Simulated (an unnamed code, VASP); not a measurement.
# Two plane-wave programs on MgO2

POSCAR

```
MgO2
1.0
    1.6448800414      0.9496719347      3.4939788749
   -1.6448800414      0.9496719347      3.4939788749
    0.0000000000     -1.8993438694      3.4939788749
Mg O
1 2
Direct
    0.0000000000      0.0000000000      0.0000000000
    0.4287860000      0.4287860000      0.4287860000
    0.5712140000      0.5712140000      0.5712140000
```

Contents of INCAR.step1:

```
SYSTEM = MgO2
PREC = Accurate ; ENCUT = 920
ISMEAR = 0 ; SIGMA = 0.05
LREAL = .FALSE. ; LASPH = .TRUE.
NELM = 120 ; NBANDS = 18
GGA = PE ; ALGO = Normal
EDIFF = 1E-5 ; LWAVE = .TRUE.
LCHARG = .FALSE. ; GGA_COMPAT = .FALSE.
```

Contents of INCAR.step2:

```
SYSTEM = MgO2
PREC = Accurate ; ENCUT = 920
EDIFF = 1E-6 ; ISMEAR = 0
SIGMA = 0.05 ; LREAL = .FALSE.
LASPH = .TRUE. ; NELM = 120
ALGO = Normal ; ISIF = 2
LWAVE = .FALSE. ; LCHARG = .FALSE.
METAGGA = R2SCAN ; LMIXTAU = .TRUE.
NBANDS = 18 ; ISTART = 1
GGA_COMPAT = .FALSE.
```

The input KPOINTS:

```
Automatic mesh
0
G
  12 12 12
  0 0 0
```

Input for the unnamed code:

```yaml
crystal:
  lattice:
    - [1.6448800414, 0.9496719347, 3.4939788749]
    - [-1.6448800414, 0.9496719347, 3.4939788749]
    - [0.0, -1.8993438694, 3.4939788749]
  atoms:
    - { symbol: Mg, position: [0.0, 0.0, 0.0] }
    - { symbol: O, position: [0.428786, 0.428786, 0.428786] }
    - { symbol: O, position: [0.571214, 0.571214, 0.571214] }
basis:
  ecutwfc: 500
kpoints:
  mp_grid: { grid: [12, 12, 12] }
hamiltonian:
  xc: r2scan
scf:
  occupations: { method: gaussian, width: 0.05 }
output:
  forces: true
  stress: true
  eigenvalues: true
  write_density: true
  write_potential: true
  elf: true
  volumetric_format: npy
```

Change from the starting cell: strain +0.025 along x and y, +0.000 along z, atoms carried along.

Alike in both runs: task single point; functional r2SCAN; k mesh 12 × 12 × 12; occupations gaussian, width 0.05 eV; no spin polarisation.

```csv
,VASP,unnamed code
version,VASP 6.6.1,unnamed code
potentials or method,"VASP PAW PBE potentials, release 64 (Mg_sv, O)","scalar-relativistic, plane waves, PAW"
plane-wave cutoff (eV),920,500
valence electrons in the cell,22,22
```

```csv
,VASP,unnamed code,unnamed code less VASP
gap on the k mesh at the Fermi level (eV),2.99,3.00,+0.017
least direct gap on the mesh (eV),2.99,3.00,+0.017
pressure (GPa),-8.9,-9.7,-0.74
"traceless stress, the component that is largest in VASP (GPa)",3.70,2.66,-1.040
rms of the force components (eV/Å),0.119,0.030,-0.0894
```

VASP's potentials were made for PBE, not for r2SCAN. Atom by atom the forces differ by 0.089 eV/Å (rms over components).

Cost of the runs:

- unnamed code: 19 s of wall time on 1 thread of an AMD EPYC (Zen 3), started by `dft run input.yaml --threads 1 --pin off --max-ram 2560MiB --backend cpu --events-out ev --progress --plain --runs-dir out`.

Each run was timed once on a shared host, so it is rough. A time includes anything else that the run computed. The unnamed code was a development build.
